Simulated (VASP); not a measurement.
# ZnCu2SnSe4 (I-4) in VASP: further runs

The runs below take ZnCu2SnSe4 through single point, with PBE.

All numbers are computed with VASP 6.6.1; they aren't measurements. Logs are shortened: lines on timing, memory, paths and dates and some standing lists are left out, and cuts for length are marked.

### Step 1. The cell of the first run

The structure is tetragonal, space group I-4 (No. 82). Conventional cell: a = 5.771 Å, b = 5.771 Å, c = 11.480 Å, α = 90.00°, β = 90.00°, γ = 90.00°. Zn (site symmetry -4) has 4 Se at 2.49 Å within 3.3 Å. Within 3.2 Å of Cu (site symmetry -4) lie 4 Se at 2.44 Å. Within 3.2 Å of Cu (site symmetry -4) lie 4 Se at 2.44 Å. Sn (site symmetry -4) has 4 Se at 2.62 Å within 3.4 Å. Se (site symmetry 1) has 2 Cu at 2.44 Å and 1 Zn at 2.49 Å and 1 Sn at 2.62 Å within 3.2 Å.

### Step 2. Single point, PBE

INCAR reads:

```
SYSTEM = ZnCu2SnSe4
PREC = Accurate
ENCUT = 520
EDIFF = 1E-6
ISMEAR = 0
SIGMA = 0.05
LREAL = .FALSE.
LASPH = .TRUE.
NELM = 80
ALGO = Normal
ISIF = 2
LWAVE = .FALSE.
LCHARG = .FALSE.
GGA = PE
NBANDS = 46
```

KPOINTS reads:

```
regular mesh
0
G
  6 6 6
  0 0 0
```

POSCAR reads:

```
ZnCu2SnSe4
1.0
    5.7712740000      0.0000000000      0.0000000000
    0.0000000000      5.7712740000      0.0000000000
   -2.8856370000     -2.8856370000      5.7398310000
Zn Cu Sn Se
1 2 1 4
Direct
    0.2500000000      0.7500000000      0.5000000000
    0.7500000000      0.2500000000      0.5000000000
    0.0000000000      0.0000000000      0.0000000000
    0.5000000000      0.5000000000      0.0000000000
    0.6365340000      0.6297540000      0.7400410000
    0.1035070000      0.1102870000      0.7400410000
    0.3702460000      0.8964930000      0.2599590000
    0.8897130000      0.3634660000      0.2599590000
```

Potentials or basis: VASP PAW PBE potentials, release 64 (Zn, Cu, Sn_d, Se).

Command:

```sh
$ cat potpaw_PBE.64/Zn/POTCAR potpaw_PBE.64/Cu/POTCAR potpaw_PBE.64/Sn_d/POTCAR potpaw_PBE.64/Se/POTCAR > POTCAR
$ mpirun -np 1 vasp_std > vasp.out
```

OUTCAR:

```text
SYSTEM = ZnCu2SnSe4
   PREC = Accurate
   ENCUT = 520
   EDIFF = 1E-6
   ISMEAR = 0
   LREAL = .FALSE.
   LASPH = .TRUE.
   NELM = 80
   ISIF = 2
   GGA = PE

 ion  position               nearest neighbor table
   1  0.250  0.750  0.500-   5 2.49   6 2.49   7 2.49   8 2.49
   2  0.750  0.250  0.500-   5 2.44   6 2.44   7 2.44   8 2.44
   3  0.000  0.000  0.000-   5 2.44   6 2.44   7 2.44   8 2.44
   4  0.500  0.500  0.000-   5 2.62   6 2.62   7 2.62   8 2.62
   5  0.637  0.630  0.740-   2 2.44   3 2.44   1 2.49   4 2.62
   6  0.104  0.110  0.740-   2 2.44   3 2.44   1 2.49   4 2.62
   7  0.370  0.896  0.260-   2 2.44   3 2.44   1 2.49   4 2.62
   8  0.890  0.363  0.260-   2 2.44   3 2.44   1 2.49   4 2.62

  LATTYP: Found a body centered tetragonal cell.
 ALAT       =     5.7712740000
 C/A-ratio  =     1.9891036191

  Lattice vectors:

 A1 = (   2.8856370000,  -2.8856370000,  -5.7398310000)
 A2 = (  -2.8856370000,   2.8856370000,  -5.7398310000)
 A3 = (   2.8856370000,   2.8856370000,   5.7398310000)

Analysis of symmetry for initial positions (statically):
=====================================================================
 Subroutine PRICEL returns:
 Original cell was already a primitive cell.

 Routine SETGRP: Setting up the symmetry group for a
 body centered tetragonal supercell.

 Subroutine GETGRP returns: Found  4 space group operations
 (whereof  4 operations were pure point group operations)
 out of a pool of 16 trial point group operations.

The static configuration has the point symmetry S_4 .

Analysis of symmetry for dynamics (positions and initial velocities):
=====================================================================
 Subroutine PRICEL returns:
 Original cell was already a primitive cell.

 Routine SETGRP: Setting up the symmetry group for a
 body centered tetragonal supercell.

 Subroutine GETGRP returns: Found  4 space group operations
 (whereof  4 operations were pure point group operations)
 out of a pool of 16 trial point group operations.

The dynamic configuration has the point symmetry S_4 .

 Subroutine INISYM returns: Found  4 space group operations
 (whereof  4 operations are pure point group operations),
 and found     1 'primitive' translations

----------------------------------------------------------------------------------------

                                     Primitive cell

  volume of cell :     191.1800

  direct lattice vectors                    reciprocal lattice vectors
     5.771274000  0.000000000  0.000000000     0.173271967  0.000000000  0.087110579
     0.000000000  5.771274000  0.000000000     0.000000000  0.173271967  0.087110579
    -2.885637000 -2.885637000  5.739831000     0.000000000  0.000000000  0.174221157

  length of vectors
     5.771274000  5.771274000  7.042688528     0.193936659  0.193936659  0.174221157

  position of ions in fractional coordinates (direct lattice)
     0.250000000  0.750000000  0.500000000
     0.750000000  0.250000000  0.500000000
     0.000000000  0.000000000  0.000000000
     0.500000000  0.500000000  0.000000000
     0.636534000  0.629754000  0.740041000
     0.103507000  0.110287000  0.740041000
     0.370246000  0.896493000  0.259959000
     0.889713000  0.363466000  0.259959000

  ion indices of the primitive-cell ions
   primitive index   ion index
                 1           1
                 2           2
                 3           3
                 4           4
                 5           5
                 6           6
                 7           7
                 8           8

----------------------------------------------------------------------------------------

 KPOINTS: regular mesh

Automatic generation of k-mesh.
 Grid dimensions read from file:
 generate k-points for:    6    6    6

 Generating k-lattice:

  Cartesian coordinates                     Fractional coordinates (reciprocal lattice)
     0.028878661  0.000000000  0.014518430     0.166666667  0.000000000 -0.000000000
     0.000000000  0.028878661  0.014518430     0.000000000  0.166666667 -0.000000000
     0.000000000  0.000000000  0.029036860     0.000000000  0.000000000  0.166666667

  Length of vectors
     0.032322776  0.032322776  0.029036860

  Shift w.r.t. Gamma in fractional coordinates (k-lattice)
     0.000000000  0.000000000  0.000000000

 Subroutine IBZKPT returns following result:
 ===========================================

 Found     36 irreducible k-points:

 Following reciprocal coordinates:
            Coordinates               Weight
  0.000000  0.000000  0.000000      1.000000
  0.166667  0.000000  0.000000      8.000000
  0.333333  0.000000  0.000000      8.000000
  0.500000  0.000000  0.000000      4.000000
  0.166667  0.166667  0.000000      8.000000
  0.333333  0.166667  0.000000      8.000000
[... 16 lines left out ...]
  0.166667  0.166667  0.166667      8.000000
  0.333333  0.166667  0.166667      8.000000
 [... further k-points ...]
   k-points           NKPTS =     36   k-points in BZ     NKDIM =     36   number of bands    NBANDS=     46
   number of dos      NEDOS =    301   number of ions     NIONS =      8
   total plane-waves  NPLWV = 124416
   dimension x,y,z NGX =    48 NGY =   48 NGZ =   54
   dimension x,y,z NGXF=    96 NGYF=   96 NGZF=  108
   ions per type =               1   2   1   4
   NGX,Y,Z   is equivalent  to a cutoff of  13.83, 13.83, 12.75 a.u.
   NGXF,Y,Z  is equivalent  to a cutoff of  27.65, 27.65, 25.49 a.u.
 SYSTEM =  ZnCu2SnSe4
   PREC   = accura    normal or accurate (medium, high low for compatibility)
   ISTART =      0    job   : 0-new  1-cont  2-samecut
   ICHARG =      2    charge: 1-file 2-atom 10-const
   ISPIN  =      1    spin polarized calculation?
   LNONCOLLINEAR =      F non collinear calculations
   LSORBIT =      F    spin-orbit coupling
   LASPH  =      T    aspherical Exc in radial PAW
   ENCUT  =  520.0 eV  38.22 Ry    6.18 a.u.  10.73 10.73 13.09*2*pi/ulx,y,z
   NELM   =     80;   NELMIN=  2; NELMDL= -5     # of ELM steps
   EDIFF  = 0.1E-05   stopping-criterion for ELM
   LREAL  =      F    real-space projection
   EDIFFG = 0.1E-04   stopping-criterion for IOM
   NSW    =      0    number of steps for IOM
   IBRION =     -1    ionic relax: 0-MD 1-quasi-New 2-CG
   NFREE  =      0    steps in history (QN), initial steepest desc. (CG)
   ISIF   =      2    stress and relaxation
   ISYM   =      2    0-nonsym 1-usesym 2-fastsym
   POTIM  = 0.5000    time-step for ionic-motion
   TEBEG  =    0.0;   TEEND  =   0.0 temperature during run
   PSTRESS=    0.0 pullay stress
   NELECT =      72.0000    total number of electrons
   NUPDOWN=      -1.0000    fix difference up-down
   EMIN   =  10.00;   EMAX   =-10.00  energy-range for DOS
   EFERMI =   0.00;   METHOD = LEGACY
   ISMEAR =     0;   SIGMA  =   0.05  broadening in eV -4-tet -1-fermi 0-gaus
   EFERMI_NEDOS =   21; number of points for ismear=-14 and -15
   IALGO  =     38    algorithm
   IMIX   =      4    mixing-type and parameters
     AMIX     =   0.40;   BMIX     =  1.00
     AMIX_MAG =   1.60;   BMIX_MAG =  1.00
  volume/ion in A,a.u.               =      23.90       161.27
  Fermi-wavevector in a.u.,A,eV,Ry     =   1.182238  2.234105 19.016675  1.397686
  Thomas-Fermi vector in A             =   2.318496
   LORBIT       =      0    0 simple, 1 ext, 2 COOP (PROOUT), +10 PAW based schemes
   GGA     = PE    functional components
   LHFCALC =     F    Hartree Fock is set to
   AEXX    =    0.0000 exact exchange contribution
   IVDW    =     0    specifies the selected vdW correction
   LEPSILON=     F    determine dielectric tensor
   LRPA    =     F    only Hartree local field effects (RPA)
 non-spin polarized calculation
 Gauss-broadening in eV      SIGMA  =   0.05
  energy-cutoff  :      520.00
  volume of cell :      191.18
 maximum number of plane-waves:      5186
 NGX is ok and might be reduce to    48

 number of electron      71.9999982 magnetization

 Free energy of the ion-electron system (eV)
  ---------------------------------------------------
  ext. energy  EPLUGINS =         0.00000000
  ---------------------------------------------------
  free energy    TOTEN  =       -29.58948905 eV

  energy without entropy =      -29.58918063  energy(sigma->0) =      -29.58933484

 E-fermi :   3.6099     XC(G=0):  -9.3016

 val. band max:        3.5752549721   @ k =   0.0000   0.0000   0.0000
 cond. band min:       3.6233225012   @ k =   0.0000   0.0000   0.0000
 fundamental gap:      0.0480675291
 Fermi energy:         3.6098743701

 k-point     1 :       0.0000    0.0000    0.0000
  band No.  band energies     occupation
      1     -18.5690      2.00000
      2     -18.5665      2.00000
      3     -18.5665      2.00000
      4     -18.5185      2.00000
      5     -18.5161      2.00000
      6     -10.5194      2.00000
[... 38 lines left out ...]
     45       8.6855      0.00000
     46       8.9631      0.00000

 k-point     2 :       0.1667    0.0000    0.0000
  band No.  band energies     occupation
      1     -18.5691      2.00000
      2     -18.5666      2.00000
      3     -18.5665      2.00000
      4     -18.5185      2.00000
      5     -18.5161      2.00000
      6     -10.4438      2.00000
[... 38 lines left out ...]
     45       8.6497      0.00000
     46       9.0642      0.00000

 k-point     3 :       0.3333    0.0000    0.0000
  band No.  band energies     occupation
      1     -18.5692      2.00000
      2     -18.5667      2.00000
      3     -18.5665      2.00000
      4     -18.5184      2.00000
      5     -18.5161      2.00000
      6     -10.2374      2.00000
[... 38 lines left out ...]
     45       8.9549      0.00000
     46       9.3949      0.00000

 k-point     4 :       0.5000    0.0000    0.0000
  band No.  band energies     occupation
      1     -18.5692      2.00000
      2     -18.5667      2.00000
      3     -18.5665      2.00000
      4     -18.5183      2.00000
      5     -18.5160      2.00000
      6     -10.0254      2.00000
[... 920 lines left out ...]
     45       9.0982      0.00000
     46       9.3613      0.00000

 k-point    23 :       0.1667    0.1667    0.1667
  band No.  band energies     occupation
      1     -18.5691      2.00000
      2     -18.5665      2.00000
      3     -18.5665      2.00000
      4     -18.5184      2.00000
      5     -18.5161      2.00000
      6     -10.1877      2.00000
[... 38 lines left out ...]
     45       9.0327      0.00000
     46       9.0944      0.00000

 k-point    24 :       0.3333    0.1667    0.1667
  band No.  band energies     occupation
      1     -18.5692      2.00000
      2     -18.5666      2.00000
      3     -18.5665      2.00000
      4     -18.5183      2.00000
      5     -18.5160      2.00000
      6      -9.9875      2.00000
[... 38 lines left out ...]
     45       9.0663      0.00000
     46       9.3643      0.00000

 [... further k-points ...]
[... 5 lines left out ...]
  --------------------------------------------------------------------------------------
  -------------------------------------------------------------------------------------
  Total        0.2713886      0.2713886      0.4124154     -0.0000001      0.0000000      0.0000000
  in kB        2.2743625      2.2743625      3.4562329     -0.0000005      0.0000000      0.0000000
  external PRESSURE =       2.6683193 kB  Pullay stress =       0.0000000 kB

 VOLUME and BASIS-vectors are now :
 -----------------------------------------------------------------------------
  energy-cutoff  :      520.00
  volume of cell :      191.18
      direct lattice vectors                 reciprocal lattice vectors
     5.771274000  0.000000000  0.000000000     0.173271967  0.000000000  0.087110579
     0.000000000  5.771274000  0.000000000     0.000000000  0.173271967  0.087110579
    -2.885637000 -2.885637000  5.739831000     0.000000000  0.000000000  0.174221157

 POSITION                                       TOTAL-FORCE (eV/Angst)
 -----------------------------------------------------------------------------------
      0.00000      2.88564      2.86992        -0.000000      0.000000      0.000000
      2.88564      0.00000      2.86992        -0.000000      0.000000      0.000000
      0.00000      0.00000      0.00000        -0.000000      0.000000      0.000000
      2.88564      2.88564      0.00000        -0.000000      0.000000      0.000000
      1.53812      1.49899      4.24771         0.089883     -0.013060     -0.023489
     -1.53812     -1.49899      4.24771        -0.089883      0.013060     -0.023489
      1.38664      4.42376      1.49212         0.013060      0.089883      0.023489
      4.38463      1.34751      1.49212        -0.013060     -0.089883      0.023489
 -----------------------------------------------------------------------------------
    total drift:                                0.000005      0.000006     -0.000014

  FREE ENERGIE OF THE ION-ELECTRON SYSTEM (eV)
  ---------------------------------------------------
  free  energy   TOTEN  =       -29.5894890494 eV

  energy  without entropy=      -29.5891806273  energy(sigma->0) =      -29.58933484
```

It took 7.9 min on 1 thread of Intel Xeon Platinum 8559C (Emerald Rapids), shared host; peak memory 0.54 GiB.

What came out:

```yaml
Free_energy: -29.5895 eV
Pressure: 0.3 GPa
Largest_force: 0.094 eV/Å
Band_gap_on_the_k_mesh: 0.05 eV
```

Forces on the atoms (eV/Å):
```
Zn   0.000  0.000  0.000
Cu   0.000  0.000  0.000
Cu   0.000  0.000  0.000
Sn   0.000  0.000  0.000
Se   0.090 -0.013 -0.023
Se  -0.090  0.013 -0.023
Se   0.013  0.090  0.023
Se  -0.013 -0.090  0.023
```

Levels at points of the mesh, in eV from the valence-band top:
```tsv
k point	band 32	band 33	band 34	band 35	band 36	band 37	band 38	band 39	band 40	band 41
(0.00, 0.00, 0.00)	-1.57	-1.44	-0.24	0.00	0.00	0.05	1.79	2.30	3.43	3.43
(0.50, 0.00, 0.00)	-1.35	-1.16	-1.09	-1.02	-0.50	1.31	2.80	2.92	3.82	3.89
(0.50, 0.50, 0.00)	-1.18	-0.82	-0.70	-0.49	-0.35	0.20	1.82	2.61	3.69	3.81
(0.00, 0.00, 0.50)	-1.22	-1.06	-1.06	-0.83	-0.83	0.91	1.86	1.86	2.08	2.87
```

Caveat: semilocal functionals underestimate gaps, and a narrow one can read as zero; spin-orbit coupling is left out, which moves the levels of the heavy elements.

### Step 3. Single point, PBE

This run uses another cell than the first one, of 25.33 Å³/atom.

INCAR reads:

```
SYSTEM = ZnCu2SnSe4
PREC = Accurate ; ENCUT = 520
EDIFF = 1E-7 ; ISMEAR = 0
SIGMA = 0.05 ; LREAL = .FALSE.
LASPH = .TRUE. ; NELM = 80
ALGO = Normal ; ISIF = 2
LWAVE = .FALSE. ; LCHARG = .FALSE.
GGA = PE ; NBANDS = 46
```

KPOINTS is that of step 2.

Changes to POSCAR since step 2:

```diff
@@ -2,5 +2,5 @@
 1.0
-    5.7712740000      0.0000000000      0.0000000000
-    0.0000000000      5.7712740000      0.0000000000
-   -2.8856370000     -2.8856370000      5.7398310000
+    5.8844649721      0.0000000000      0.0000000000
+    0.0000000000      5.8844649721      0.0000000000
+   -2.9422324861     -2.9422324861      5.8524052861
 Zn Cu Sn Se
```

Potentials or basis: VASP PAW PBE potentials, release 64 (Zn, Cu, Sn_d, Se).

Command:

```sh
$ cat potpaw_PBE.64/Zn/POTCAR potpaw_PBE.64/Cu/POTCAR potpaw_PBE.64/Sn_d/POTCAR potpaw_PBE.64/Se/POTCAR > POTCAR
$ mpirun -np 1 vasp_std > vasp.out
```

It took 8.9 min on 1 thread of Intel Xeon Platinum 8559C (Emerald Rapids), shared host; peak memory 0.55 GiB.

It converged, with:

```
Free energy            : -29.4990 eV
Pressure               : -2.7 GPa
Largest force          : 0.067 eV/Å
Band gap on the k mesh : 0.05 eV
```

Forces on the atoms (eV/Å):
```
Zn   0.000  0.000  0.000
Cu   0.000  0.000  0.000
Cu   0.000  0.000  0.000
Sn   0.000  0.000  0.000
Se   0.025 -0.059  0.021
Se  -0.025  0.059  0.021
Se   0.059  0.025 -0.021
Se  -0.059 -0.025 -0.021
```

Stress tensor (GPa, compression positive):
```
-2.73  0.00  0.00
 0.00 -2.73  0.00
 0.00  0.00 -2.58
```

Levels at points of the mesh, in eV from the valence-band top:
| k point | band 32 | band 33 | band 34 | band 35 | band 36 | band 37 | band 38 | band 39 | band 40 | band 41 |
| --- | --- | --- | --- | --- | --- | --- | --- | --- | --- | --- |
| (0.00, 0.00, 0.00) | -1.41 | -1.30 | -0.38 | 0.00 | 0.00 | 0.05 | 1.87 | 2.20 | 3.36 | 3.36 |
| (0.50, 0.00, 0.00) | -1.24 | -1.06 | -0.97 | -0.90 | -0.44 | 1.12 | 2.73 | 2.83 | 3.64 | 3.76 |
| (0.50, 0.50, 0.00) | -1.08 | -0.74 | -0.63 | -0.43 | -0.30 | 0.10 | 1.74 | 2.54 | 3.61 | 3.65 |
| (0.00, 0.00, 0.50) | -1.12 | -0.95 | -0.95 | -0.73 | -0.73 | 0.80 | 1.94 | 1.94 | 2.10 | 2.76 |

Caveat: semilocal functionals underestimate gaps, and a narrow one can read as zero; spin-orbit coupling is left out, which moves the levels of the heavy elements. A k mesh can miss the band edges.
